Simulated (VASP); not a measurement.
Runs of VASP 6.6.1 on TePb. The structure is that of space group I4/mmm (No. 139), or close to it. The cells are those of the table. 

| cell | gap on the mesh (eV) | pressure (GPa) |
| --- | --- | --- |
| a = 4.569, b = 4.569, c = 4.335 Å, angles 61.7, 61.7, 56.6°, 2 atoms | 0.14 | 6.7 |
| a = 4.624, b = 4.624, c = 4.450 Å, angles 61.2, 61.2, 57.5°, 2 atoms | (a) | 3.1 |
| a = 4.510, b = 4.510, c = 4.335 Å, angles 61.3, 61.3, 57.5°, 2 atoms | 0.22 | 7.7 |
| a = 4.451, b = 4.451, c = 4.564 Å, angles 59.2, 59.2, 61.7°, 2 atoms | (b) | 5.5 |

Alike in all rows: task single point; level PBE; potentials or basis VASP PAW PBE potentials, release 64 (Te, Pb_d); no spin polarisation; k mesh 8 × 8 × 8; cutoff (eV) 500; smearing gaussian 0.05 eV.

Question: Fill in the values left out.

Answer: (a) 0.48; (b) 0.45.

Caveats: spin-orbit coupling is left out, which moves the levels of the heavy elements; the stress differs along the axes, from -2 to 11 GPa (at least some runs); the stress differs along the axes, from -2 to 6 GPa (at least some runs); the stress differs along the axes, from -0 to 12 GPa (at least some runs); the stress differs along the axes, from 3 to 11 GPa (at least some runs).

A k mesh can miss the band edges, and the runs leave out spin-orbit coupling on Pb, Te.

Timing: 4 timed runs behind this (PBE single point; inputs of 2 atoms) took 44 to 50 s of wall time each, on one MPI rank of Intel Xeon Platinum 8488C (Sapphire Rapids). Launch command: `mpirun -np 1 vasp_std > vasp.out`. The hosts were shared with other jobs, which can slow a run.
